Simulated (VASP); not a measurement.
System: Si64C (a cell with a defect).

```
CELL_PARAMETERS angstrom
10.86558 0.00000 0.00000
0.00000 10.86558 0.00000
0.00000 0.00000 10.86558
ATOMIC_POSITIONS crystal
Si 0.00120 0.00101 0.00170
Si 0.99338 0.99317 0.49896
Si 0.00079 0.50198 0.00216
Si 0.00034 0.50063 0.50199
Si 0.50217 0.00056 0.00209
Si 0.50085 0.00011 0.50202
Si 0.50067 0.50044 0.00154
Si 0.40831 0.40822 0.45034
Si 0.12646 0.12616 0.12743
Si 0.11142 0.11111 0.63312
Si 0.13202 0.62333 0.13295
Si 0.12998 0.62570 0.62285
Si 0.62365 0.13168 0.13289
Si 0.62601 0.12967 0.62285
Si 0.63075 0.63042 0.11722
Si 0.61238 0.61216 0.59998
Si 0.25234 0.25211 0.00404
Si 0.23333 0.23303 0.51019
Si 0.25094 0.74778 0.00222
Si 0.26270 0.74665 0.49941
Si 0.74805 0.25070 0.00218
Si 0.74688 0.26247 0.49940
Si 0.75490 0.75465 0.99311
Si 0.74760 0.74734 0.49873
Si 0.37765 0.37735 0.13107
Si 0.35041 0.35015 0.64788
Si 0.37464 0.87798 0.12406
Si 0.37616 0.87659 0.62886
Si 0.87824 0.37436 0.12406
Si 0.87684 0.37592 0.62884
Si 0.87679 0.87654 0.12599
Si 0.87061 0.87034 0.62516
Si 0.25251 0.00244 0.25235
Si 0.24859 0.99757 0.75512
Si 0.26482 0.49987 0.26875
Si 0.24515 0.50049 0.75597
Si 0.75304 0.00490 0.24939
Si 0.74990 0.00199 0.74747
Si 0.76042 0.50998 0.24119
Si 0.74213 0.49986 0.74208
Si 0.37438 0.12723 0.38226
Si 0.37466 0.12329 0.87975
Si 0.40905 0.63337 0.37772
Si 0.37651 0.62433 0.87548
Si 0.87391 0.13086 0.37703
Si 0.87254 0.12423 0.87846
Si 0.88060 0.62959 0.37534
Si 0.87478 0.62408 0.86942
Si 0.00275 0.25223 0.25231
Si 0.99784 0.24837 0.75507
Si 0.00519 0.75280 0.24935
Si 0.00228 0.74964 0.74745
Si 0.50025 0.26446 0.26861
Si 0.50082 0.24491 0.75591
Si 0.51033 0.76019 0.24111
Si 0.50011 0.74188 0.74210
Si 0.12742 0.37407 0.38232
Si 0.12345 0.37442 0.87980
Si 0.13109 0.87367 0.37705
Si 0.12445 0.87226 0.87852
Si 0.63347 0.40877 0.37776
Si 0.62459 0.37628 0.87550
Si 0.62981 0.88036 0.37540
Si 0.62436 0.87450 0.86943
C 0.53084 0.53073 0.46314
```

Base run:

```yaml
Program: VASP 6.6.1
Functional: r2SCAN
Potentials_or_basis: VASP PAW PBE potentials, release 64 (Si, C)
Cutoff: 520 eV
k_mesh: 1 × 1 × 1, shifted
Occupations: fermi-dirac, width 0.05 eV
Spin: no spin polarisation
```

Its results: band gap on the k mesh 0.75 eV; pressure 0.0 GPa; largest force 0.574 eV/Å.

Problem. The run is repeated on the same cell with these changes: functional from r2SCAN to PBEsol; further incar settings from LREAL = Auto; ALGO = Normal; EDIFF = 1e-06; NBANDS = 168; ISYM = 0 to LREAL = Auto; ALGO = Normal; EDIFF = 1e-07; NBANDS = 168; ISYM = 0. What comes out?

Solution. Band gap on the k mesh 0.57 eV; pressure -0.2 GPa; largest force 0.277 eV/Å.

Caveats: the PAW data sets were made with another functional, which shifts forces and pressure a little.

A k mesh can miss the band edges.

Wall time of the runs with 65 atoms in the input: PBEsol single point, 2.6 min; r2SCAN single point, 5.1 min. They ran on one NVIDIA H100 GPU, with one MPI rank of AMD EPYC 7R13 (Zen 3). Launch command: `mpirun -np 1 vasp_std > vasp.out`. Each time covers all that its run computed. The hosts and some GPUs were shared, so the times are rough.
